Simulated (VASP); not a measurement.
# Ga16HN16 (a cell with a defect) in VASP: notebook

Runs on Ga16HN16 (a cell with a defect). Level: PBE. Tasks: single point.

All numbers are computed with VASP 6.6.1; they aren't measurements. Logs are shortened: lines on timing, memory, paths and dates and some standing lists are left out, and cuts for length are marked.

### Step 1. The cell of the first run

The cell holds a defect, 33 atoms: a = 6.437 Å, b = 6.437 Å, c = 10.487 Å, α = 90.00°, β = 90.00°, γ = 120.00°.

### Step 2. Single point, PBE

File INCAR:

```
PREC = Accurate ; ENCUT = 520
EDIFF = 1E-6 ; ISMEAR = -1
SIGMA = 0.01 ; LREAL = Auto
LASPH = True ; NELM = 120
ALGO = Normal ; ISIF = 2
LWAVE = False ; LCHARG = True
GGA = PE ; LELF = True
LVHAR = True ; NBANDS = 166
NELECT = 290.0 ; GGA_COMPAT = False
```

File KPOINTS:

```
regular mesh
0
Gamma
  1 1 1
```

File POSCAR:

```
Ga16HN16
1.0
    6.4372426901      0.0000000029      0.0000000000
   -3.2186213475      5.5748156985      0.0000000000
    0.0000000000      0.0000000000     10.4870679900
Ga N H
16 16 1
Direct
    0.3314523870      0.1653123422      0.2499986589
    0.1672960862      0.3336047618      0.5026146106
    0.3367320164      0.1679477376      0.7499495058
    0.1602438308      0.3195068391      1.0040102929
    0.3337188020      0.6664467535      0.2558240154
    0.1672880830      0.8328582596      0.5026148843
    0.3337104188      0.6664406638      0.7571820603
    0.1602353268      0.8399044829      1.0040100611
    0.8348387251      0.1653270345      0.2500058844
    0.6670340465      0.3331053528      0.4976801360
    0.8321982368      0.1679657848      0.7499495554
    0.6670378788      0.3331077352      0.9966331618
    0.8348320075      0.6686935701      0.2500040540
    0.6665603587      0.8328729464      0.5026141069
    0.8321838118      0.6634000141      0.7499456981
    0.6806604389      0.8399212180      1.0040083714
    0.3325153999      0.1658383689      0.4372707247
    0.1696539608      0.3383246951      0.1926205392
    0.3424664637      0.1708143998      0.9333598080
    0.1672138580      0.3334377585      0.6888825777
    0.3337252074      0.6664506175      0.4442473634
    0.1696426380      0.8304943524      0.1926221407
    0.3337230722      0.6664554185      0.9438806305
    0.1671936876      0.8329264142      0.6888814276
    0.8343147299      0.1658693206      0.4372720753
    0.6670394930      0.3331083409      0.1859791137
    0.8293401610      0.1708438623      0.9333596659
    0.6670224261      0.3330956236      0.6811179813
    0.8342969480      0.6676224142      0.4372747992
    0.6618405782      0.8305153153      0.1926214403
    0.8293184920      0.6576705757      0.9333555435
    0.6667271522      0.8329594132      0.6888826671
    0.0003732199     -0.0002254166      0.0657474041
```

Potentials or basis: VASP PAW PBE potentials, release 64 (Ga_d, N, H).

Started as:

```
cat potpaw_PBE.64/Ga_d/POTCAR potpaw_PBE.64/N/POTCAR potpaw_PBE.64/H/POTCAR > POTCAR
mpirun -np 1 vasp_gam > vasp.out
```

OUTCAR:

```text
PREC = Accurate
   ENCUT = 520
   EDIFF = 1E-6
   ISMEAR = -1
   LREAL = Auto
   LASPH = True
   NELM = 120
   ISIF = 2
   GGA = PE
   NELECT = 290.0

 ion  position               nearest neighbor table
   1  0.331  0.165  0.250-  18 1.96  22 1.96  17 1.96  26 1.99
   2  0.167  0.334  0.503-  20 1.95  21 1.95  25 1.98  17 1.98
   3  0.337  0.168  0.750-  19 1.92  20 1.97  24 1.97  28 1.98
   4  0.160  0.320  0.004-  33 1.90  18 1.98  27 1.99  19 1.99  23 2.03
   5  0.334  0.666  0.256-  30 1.95  18 1.95  22 1.95  21 1.98
   6  0.167  0.833  0.503-  24 1.95  21 1.95  17 1.98  29 1.98
   7  0.334  0.666  0.757-  23 1.96  20 1.99  24 1.99  32 1.99
   8  0.160  0.840  0.004-  33 1.90  22 1.98  19 1.99  31 1.99  23 2.03
   9  0.835  0.165  0.250-  30 1.96  18 1.96  25 1.96  26 1.99
  10  0.667  0.333  0.498-  28 1.92  29 1.97  25 1.97  17 1.97
  11  0.832  0.168  0.750-  27 1.92  32 1.97  20 1.97  28 1.98
  12  0.667  0.333  0.997-  31 1.93  27 1.93  19 1.93  26 1.99
  13  0.835  0.669  0.250-  22 1.96  30 1.96  29 1.96  26 1.99
  14  0.667  0.833  0.503-  32 1.95  21 1.95  29 1.98  25 1.98
  15  0.832  0.663  0.750-  31 1.92  24 1.97  32 1.97  28 1.98
  16  0.681  0.840  0.004-  33 1.90  30 1.98  31 1.99  27 1.99  23 2.03
  17  0.333  0.166  0.437-   1 1.96  10 1.97   6 1.98   2 1.98
  18  0.170  0.338  0.193-   5 1.95   1 1.96   9 1.96   4 1.98
  19  0.342  0.171  0.933-   3 1.92  12 1.93   8 1.99   4 1.99
  20  0.167  0.333  0.689-   2 1.95   3 1.97  11 1.97   7 1.99
  21  0.334  0.666  0.444-  14 1.95   6 1.95   2 1.95   5 1.98
  22  0.170  0.830  0.193-   5 1.95  13 1.96   1 1.96   8 1.98
[... 8 lines left out ...]
  31  0.829  0.658  0.933-  15 1.92  12 1.93  16 1.99   8 1.99
  32  0.667  0.833  0.689-  14 1.95  11 1.97  15 1.97   7 1.99
  33  0.000  1.000  0.066-  16 1.90   4 1.90   8 1.90

  LATTYP: Found a hexagonal cell.
 ALAT       =     6.4372426901
 C/A-ratio  =     1.6291242221

  Lattice vectors:

 A1 = (   6.4372426901,   0.0000000029,   0.0000000000)
 A2 = (  -3.2186213475,   5.5748156985,   0.0000000000)
 A3 = (   0.0000000000,   0.0000000000,  10.4870679900)

Analysis of symmetry for initial positions (statically):
=====================================================================
 Subroutine PRICEL returns:
 Original cell was already a primitive cell.

 Routine SETGRP: Setting up the symmetry group for a
 hexagonal supercell.

 Subroutine GETGRP returns: Found  1 space group operations
 (whereof  1 operations were pure point group operations)
 out of a pool of 24 trial point group operations.

The static configuration has the point symmetry C_1 .

Analysis of symmetry for dynamics (positions and initial velocities):
=====================================================================
 Subroutine PRICEL returns:
 Original cell was already a primitive cell.

 Routine SETGRP: Setting up the symmetry group for a
 hexagonal supercell.

 Subroutine GETGRP returns: Found  1 space group operations
 (whereof  1 operations were pure point group operations)
 out of a pool of 24 trial point group operations.

The dynamic configuration has the point symmetry C_1 .

 Subroutine INISYM returns: Found  1 space group operations
 (whereof  1 operations are pure point group operations),
 and found     1 'primitive' translations

----------------------------------------------------------------------------------------

                                     Primitive cell

  volume of cell :     376.3436

  direct lattice vectors                    reciprocal lattice vectors
     6.437242690  0.000000003  0.000000000     0.155346015  0.089689064  0.000000000
    -3.218621348  5.574815699  0.000000000    -0.000000000  0.179378127  0.000000000
     0.000000000  0.000000000 10.487067990     0.000000000  0.000000000  0.095355537

  length of vectors
     6.437242690  6.437242690 10.487067990     0.179378127  0.179378127  0.095355537

  position of ions in fractional coordinates (direct lattice)
     0.331452387  0.165312342  0.249998659
     0.167296086  0.333604762  0.502614611
     0.336732016  0.167947738  0.749949506
     0.160243831  0.319506839  0.004010293
     0.333718802  0.666446753  0.255824015
     0.167288083  0.832858260  0.502614884
[... 25 lines left out ...]
     0.666727152  0.832959413  0.688882667
     0.000373220  0.999774583  0.065747404

  ion indices of the primitive-cell ions
   primitive index   ion index
                 1           1
                 2           2
                 3           3
                 4           4
                 5           5
                 6           6
[... 25 lines left out ...]
                32          32
                33          33

----------------------------------------------------------------------------------------

 KPOINTS: regular mesh

Automatic generation of k-mesh.
 Grid dimensions read from file:
 generate k-points for:    1    1    1

 Generating k-lattice:

  Cartesian coordinates                     Fractional coordinates (reciprocal lattice)
     0.155346015  0.089689064  0.000000000     1.000000000  0.000000000  0.000000000
    -0.000000000  0.179378127  0.000000000    -0.000000000  1.000000000  0.000000000
     0.000000000  0.000000000  0.095355537     0.000000000  0.000000000  1.000000000

  Length of vectors
     0.179378127  0.179378127  0.095355537

  Shift w.r.t. Gamma in fractional coordinates (k-lattice)
     0.000000000  0.000000000  0.000000000

 Subroutine IBZKPT returns following result:
 ===========================================

 Found      1 irreducible k-points:

 Following reciprocal coordinates:
            Coordinates               Weight
  0.000000  0.000000  0.000000      1.000000
   k-points           NKPTS =      1   k-points in BZ     NKDIM =      1   number of bands    NBANDS=    166
   number of dos      NEDOS =    301   number of ions     NIONS =     33
   total plane-waves  NPLWV = 184320
   dimension x,y,z NGX =    48 NGY =   48 NGZ =   80
   dimension x,y,z NGXF=    96 NGYF=   96 NGZF=  160
   ions per type =              16  16   1
   NGX,Y,Z   is equivalent  to a cutoff of  12.40, 12.40, 12.68 a.u.
   NGXF,Y,Z  is equivalent  to a cutoff of  24.79, 24.79, 25.36 a.u.
 SYSTEM =  unknown system
   PREC   = accura    normal or accurate (medium, high low for compatibility)
   ISTART =      0    job   : 0-new  1-cont  2-samecut
   ICHARG =      2    charge: 1-file 2-atom 10-const
   ISPIN  =      1    spin polarized calculation?
   LNONCOLLINEAR =      F non collinear calculations
   LSORBIT =      F    spin-orbit coupling
   LASPH  =      T    aspherical Exc in radial PAW
   ENCUT  =  520.0 eV  38.22 Ry    6.18 a.u.  11.97 11.97 19.50*2*pi/ulx,y,z
   NELM   =    120;   NELMIN=  2; NELMDL= -5     # of ELM steps
   EDIFF  = 0.1E-05   stopping-criterion for ELM
   LREAL  =      T    real-space projection
   EDIFFG = 0.1E-04   stopping-criterion for IOM
   NSW    =      0    number of steps for IOM
   IBRION =     -1    ionic relax: 0-MD 1-quasi-New 2-CG
   NFREE  =      0    steps in history (QN), initial steepest desc. (CG)
   ISIF   =      2    stress and relaxation
   ISYM   =      2    0-nonsym 1-usesym 2-fastsym
   POTIM  = 0.5000    time-step for ionic-motion
   TEBEG  =    0.0;   TEEND  =   0.0 temperature during run
   PSTRESS=    0.0 pullay stress
   NELECT =     290.0000    total number of electrons
   NUPDOWN=      -1.0000    fix difference up-down
   EMIN   =  10.00;   EMAX   =-10.00  energy-range for DOS
   EFERMI =   0.00;   METHOD = LEGACY
   ISMEAR =    -1;   SIGMA  =   0.01  broadening in eV -4-tet -1-fermi 0-gaus
   EFERMI_NEDOS =   21; number of points for ismear=-14 and -15
   IALGO  =     38    algorithm
   IMIX   =      4    mixing-type and parameters
     AMIX     =   0.40;   BMIX     =  1.00
     AMIX_MAG =   1.60;   BMIX_MAG =  1.00
  volume/ion in A,a.u.               =      11.40        76.96
  Fermi-wavevector in a.u.,A,eV,Ry     =   1.500880  2.836252 30.649043  2.252641
  Thomas-Fermi vector in A             =   2.612323
   LORBIT       =      0    0 simple, 1 ext, 2 COOP (PROOUT), +10 PAW based schemes
   GGA     = PE    functional components
   LHFCALC =     F    Hartree Fock is set to
   AEXX    =    0.0000 exact exchange contribution
   IVDW    =     0    specifies the selected vdW correction
   LEPSILON=     F    determine dielectric tensor
   LRPA    =     F    only Hartree local field effects (RPA)
 non-spin polarized calculation
  energy-cutoff  :      520.00
  volume of cell :      376.34
 maximum number of plane-waves:      5057
 NGX is ok and might be reduce to    48
   NGX = 23   NGY = 23   NGZ = 39

 number of electron     289.9999919 magnetization

 Free energy of the ion-electron system (eV)
  ---------------------------------------------------
  ext. energy  EPLUGINS =         0.00000000
  ---------------------------------------------------
  free energy    TOTEN  =      -176.77478104 eV

  energy without entropy =     -176.77478104  energy(sigma->0) =     -176.77478104

 E-fermi :   5.7174     XC(G=0): -11.5315

 val. band max:        5.4254251058   @ k =   0.0000   0.0000   0.0000
 cond. band min:       7.2026722686   @ k =   0.0000   0.0000   0.0000
 fundamental gap:      1.7772471628
 Fermi energy:         5.7174039306

 k-point     1 :       0.0000    0.0000    0.0000
  band No.  band energies     occupation
      1     -10.5478      2.00000
      2     -10.0457      2.00000
      3     -10.0144      2.00000
      4      -9.8372      2.00000
      5      -9.8228      2.00000
      6      -9.8227      2.00000
[... 149 lines left out ...]
    156      10.0573      0.00000
    157      10.0573      0.00000
 [bands above 157 left out]

------------------------ aborting loop because EDIFF is reached ----------------------------------------

  FORCE on cell =-STRESS in cart. coord.  units (eV):
  Direction    XX          YY          ZZ          XY          YZ          ZX
  --------------------------------------------------------------------------------------
  -------------------------------------------------------------------------------------
  Total       25.5286499     25.5275765      8.1484532     -0.0009612     -0.0024227      0.0023604
  in kB      108.6810807    108.6765112     34.6897585     -0.0040921     -0.0103141      0.0100486
  external PRESSURE =      84.0157835 kB  Pullay stress =       0.0000000 kB

 VOLUME and BASIS-vectors are now :
 -----------------------------------------------------------------------------
  energy-cutoff  :      520.00
  volume of cell :      376.34
      direct lattice vectors                 reciprocal lattice vectors
     6.437242690  0.000000003  0.000000000     0.155346015  0.089689064  0.000000000
    -3.218621348  5.574815699  0.000000000    -0.000000000  0.179378127  0.000000000
     0.000000000  0.000000000 10.487067990     0.000000000  0.000000000  0.095355537

 POSITION                                       TOTAL-FORCE (eV/Angst)
 -----------------------------------------------------------------------------------
      1.60156      0.92159      2.62175        -0.007532     -0.004890     -0.005262
      0.00318      1.85979      5.27095         0.002733      0.004161      0.004424
      1.62707      0.93628      7.86477         0.000901     -0.001704      0.003861
      0.00316      1.78119      0.04206        -0.000818      0.003536     -0.001017
      0.00319      3.71532      2.68284        -0.000675      0.000082     -0.007902
     -1.60378      4.64303      5.27096         0.005907     -0.003019      0.003520
[... 25 lines left out ...]
      1.61090      4.64360      7.22436         0.001670      0.001350      0.002445
     -3.21549      5.57356      0.68950        -0.000105     -0.000026      0.014677
 -----------------------------------------------------------------------------------
    total drift:                                0.005816     -0.001458     -0.005070

  FREE ENERGIE OF THE ION-ELECTRON SYSTEM (eV)
  ---------------------------------------------------
  free  energy   TOTEN  =      -176.7747810431 eV

  energy  without entropy=     -176.7747810431  energy(sigma->0) =     -176.77478104
```

It took 2.5 min on 1 thread of Intel Xeon Platinum 8375C at 2.90GHz (Ice Lake), shared host; peak memory 0.42 GiB.

Results:

| Quantity | Value |
| --- | --- |
| Free energy | -176.7748 eV |
| Largest force | 0.026 eV/Å |

Forces on the atoms (eV/Å):
```
Ga  -0.008 -0.005 -0.005
Ga   0.003  0.004  0.004
Ga   0.001 -0.002  0.004
Ga  -0.001  0.004 -0.001
Ga  -0.001  0.000 -0.008
Ga   0.006 -0.003  0.004
Ga  -0.001  0.001  0.009
Ga   0.002 -0.001 -0.001
Ga   0.010 -0.006 -0.006
Ga   0.001  0.000  0.007
Ga  -0.001  0.000  0.003
Ga  -0.001  0.001 -0.013
Ga   0.000  0.010 -0.005
Ga  -0.002 -0.003  0.004
Ga   0.001  0.000  0.004
Ga  -0.003 -0.001 -0.001
N    0.001  0.000 -0.004
N    0.000  0.019  0.011
N    0.021  0.013 -0.007
N   -0.001 -0.003  0.002
N   -0.001  0.000  0.000
N    0.016 -0.009  0.010
N    0.000  0.000 -0.010
N   -0.003  0.002  0.002
N   -0.002  0.000 -0.004
N   -0.001  0.000 -0.007
N   -0.022  0.012 -0.007
N    0.000  0.000 -0.002
N    0.000 -0.001 -0.004
N   -0.017 -0.010  0.011
N    0.000 -0.024 -0.007
N    0.002  0.001  0.002
H    0.000  0.000  0.015
```

Levels at points of the mesh, in eV from the Fermi level:
```csv
k point,band 143,band 144,band 145,band 146,band 147,band 148
"(0.00, 0.00, 0.00)",-0.30,-0.30,-0.29,1.49,3.39,3.44
```

Caveat: the k points lie up to 1.13 Å⁻¹ apart, too coarse for converged energies, forces and pressures; the cell carries a net charge on a neutralising background, which shifts energy and pressure; the cell is charged against a uniform background, so pressure and absolute levels hang on convention.

### Step 3. Single point, PBE

File INCAR:

```
SYSTEM = Ga16HN16
  PREC = Accurate
  ENCUT = 520
  EDIFF = 1E-6
  ISMEAR = -1
  SIGMA = 0.01
  LREAL = Auto
  LASPH = .TRUE.
  NELM = 120
  ALGO = Normal
  ISIF = 2
  LWAVE = .FALSE.
  LCHARG = .FALSE.
  GGA = PE
  NELECT = 290.0
  NBANDS = 166
  GGA_COMPAT = .FALSE.
```

File KPOINTS:

```
Automatic mesh
0
G
  1 1 1
  0 0 0
```

File POSCAR:

```
Ga16HN16
1.0
    6.4372426900      0.0000000000      0.0000000000
   -3.2186213500      5.5748157000      0.0000000000
    0.0000000000      0.0000000000     10.4870679900
Ga N H
16 16 1
Direct
    0.3339193772      0.1668212232      0.2522833285
    0.1683087054      0.3362923441      0.4995948296
    0.3199123914      0.1598179360      0.7536508990
    0.1656493782      0.3309722636      0.9996047464
    0.3334598994      0.6665909571      0.2473257507
    0.1683098815      0.8317395558      0.4995927875
    0.3334605751      0.6665921722      0.7463211887
    0.1656485773      0.8344003329      0.9996061613
    0.8332283105      0.1668230605      0.2522837403
    0.6667915011      0.3332594820      0.5068499025
    0.8402259846      0.1598251891      0.7536499991
    0.6667899913      0.3332556334      1.0055176811
    0.8332271163      0.6661280295      0.2522822930
    0.6637604940      0.8317432058      0.4995936447
    0.8402350452      0.6801460152      0.7536528754
    0.6690793096      0.8344020348      0.9996057178
    0.3337755715      0.1667496310      0.4385833696
    0.1661914795      0.3320572803      0.1868895323
    0.3388307617      0.1692764242      0.9422845499
    0.1712281588      0.3421348260      0.6830052598
    0.3334631745      0.6665913178      0.4307850994
    0.1661914226      0.8338564879      0.1868909605
    0.3334607175      0.6665926143      0.9355893891
    0.1712345586      0.8288155279      0.6830014597
    0.8332996207      0.1667548852      0.4385834602
    0.6667890989      0.3332554470      0.1939571688
    0.8307722106      0.1692794318      0.9422818599
    0.6667889514      0.3332637904      0.6934848684
    0.8332989957      0.6662710897      0.4385821104
    0.6679965025      0.8338611156      0.1868904889
    0.8307700619      0.6612142876      0.9422871374
    0.6579149421      0.8288250794      0.6830026537
    0.0001242378     -0.0000745314     -0.1844979371
```

Potentials or basis: VASP PAW PBE potentials, release 64 (Ga_d, N, H).

Started as:

```
cat potpaw_PBE.64/Ga_d/POTCAR potpaw_PBE.64/N/POTCAR potpaw_PBE.64/H/POTCAR > POTCAR
mpirun -np 1 vasp_gam > vasp.out
```

Run time: 2.4 min. Hardware: 1 thread of Intel Xeon Platinum 8375C at 2.90GHz (Ice Lake), shared host; peak memory 0.41 GiB.

Results (log left out):

```
Free energy   : -176.7749 eV
Largest force : 0.018 eV/Å
```

Forces on the atoms (eV/Å):
```
Ga   0.005  0.003  0.001
Ga   0.000  0.000  0.009
Ga  -0.002 -0.001  0.000
Ga   0.000 -0.008 -0.001
Ga   0.000  0.000  0.004
Ga   0.000  0.000  0.009
Ga  -0.001  0.000 -0.018
Ga  -0.005  0.003 -0.002
Ga  -0.004  0.002  0.001
Ga   0.000  0.000  0.003
Ga   0.003 -0.001 -0.001
Ga   0.000  0.000 -0.001
Ga   0.000 -0.005  0.001
Ga  -0.001  0.000  0.009
Ga   0.000  0.002  0.000
Ga   0.007  0.004 -0.001
N   -0.003 -0.002 -0.004
N    0.000  0.002 -0.002
N    0.003  0.002  0.007
N    0.000  0.010 -0.005
N    0.000  0.000 -0.010
N    0.002 -0.001 -0.002
N    0.000  0.000 -0.001
N    0.009 -0.005 -0.004
N    0.003 -0.002 -0.004
N    0.000  0.000  0.000
N   -0.003  0.002  0.007
N    0.000  0.000 -0.005
N    0.000  0.003 -0.004
N   -0.002 -0.001 -0.002
N    0.000 -0.004  0.007
N   -0.009 -0.005 -0.005
H    0.000  0.000  0.011
```

Levels at points of the mesh, in eV from the Fermi level:
```
           k point  band 141  band 142  band 143  band 144  band 145  band 146  band 147  band 148  band 149  band 150
(0.00, 0.00, 0.00)     -0.81     -0.48     -0.29     -0.29     -0.28      1.50      3.40      3.46      3.54      3.54
```

Caveat: the k points lie up to 1.13 Å⁻¹ apart, too coarse for converged energies, forces and pressures; the cell carries a net charge on a neutralising background, which shifts energy and pressure; the cell is charged against a uniform background, so pressure and absolute levels hang on convention.

(Part 1 of 2 ends here.)
